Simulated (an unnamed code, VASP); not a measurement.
# Two plane-wave programs on P

The input INCAR:

```
  PREC = Accurate
  ENCUT = 520
  EDIFF = 1E-6
  ISMEAR = 0
  SIGMA = 0.05
  LREAL = False
  LASPH = True
  NELM = 60
  ALGO = Normal
  ISIF = 2
  LWAVE = False
  LCHARG = False
  GGA = PS
  NBANDS = 18
```

File KPOINTS:

```
regular mesh
0
Gamma
  8 1 6
```

Contents of POSCAR:

```
P
1.0
    3.2837277200      0.0000000000      0.0000000000
    0.0000000000     34.8570309900      0.0000000000
    0.0000000000      0.0000000000      4.4468013216
P
4
Direct
    0.0000000000      0.9702614300      0.5921507200
    0.0000000000      0.0297385700      0.4078492800
    0.5000000000      0.0297385700      0.0921507200
    0.5000000000      0.9702614300      0.9078492800
```

Input for the unnamed code:

```yaml
crystal:
  lattice:
    - [3.28372772, 0.0, 0.0]
    - [0.0, 34.85703099, 0.0]
    - [0.0, 0.0, 4.4468013216]
  atoms:
    - { symbol: P, position: [0.0, 0.97026143, 0.59215072] }
    - { symbol: P, position: [0.0, 0.02973857, 0.40784928] }
    - { symbol: P, position: [0.5, 0.02973857, 0.09215072] }
    - { symbol: P, position: [0.5, 0.97026143, 0.90784928] }
basis:
  ecutwfc: 420
kpoints:
  mp_grid: { grid: [8, 1, 6] }
hamiltonian:
  xc: pbesol
scf:
  occupations: { method: gaussian, width: 0.05 }
output:
  forces: true
  stress: true
  eigenvalues: true
```

Change from the starting cell: strain -0.0400 x Voigt [0, 0, 1, 0, 0, 0], atoms carried along.

Alike in both runs: task single point; functional PBEsol; k mesh 8 × 1 × 6; occupations gaussian, width 0.05 eV; no spin polarisation.

|  | VASP | unnamed code |
| --- | --- | --- |
| version | VASP 6.6.1 | unnamed code |
| potentials or method | VASP PAW PBE potentials, release 64 (P) | scalar-relativistic, plane waves, PAW |
| plane-wave cutoff (eV) | 520 | 420 |
| valence electrons in the cell | 20 | 20 |

The unnamed code gave:

* gap on the k mesh at the Fermi level (eV): 0.65
* least direct gap on the mesh (eV): 0.67
* rms of the force components (eV/Å): 0.525

Estimate VASP's values.

gap on the k mesh at the Fermi level (eV): 0.67; least direct gap on the mesh (eV): 0.67; rms of the force components (eV/Å): 0.517.

VASP's potentials were made for PBE, not for PBEsol. Atom by atom the forces differ by 0.011 eV/Å (rms over components). The functional is the same, so the differences come from potentials, cutoffs and numerics.

Cost of the runs:

- unnamed code: 9.7 s of wall time on 1 thread of an Arm Neoverse V1, started by `dft run input.yaml --threads 1 --pin off --max-ram 2560MiB --backend cpu --events-out ev --progress --plain --runs-dir out`.

Each run was timed once on a shared host, so it is rough. A time includes anything else that the run computed. The unnamed code was a development build.
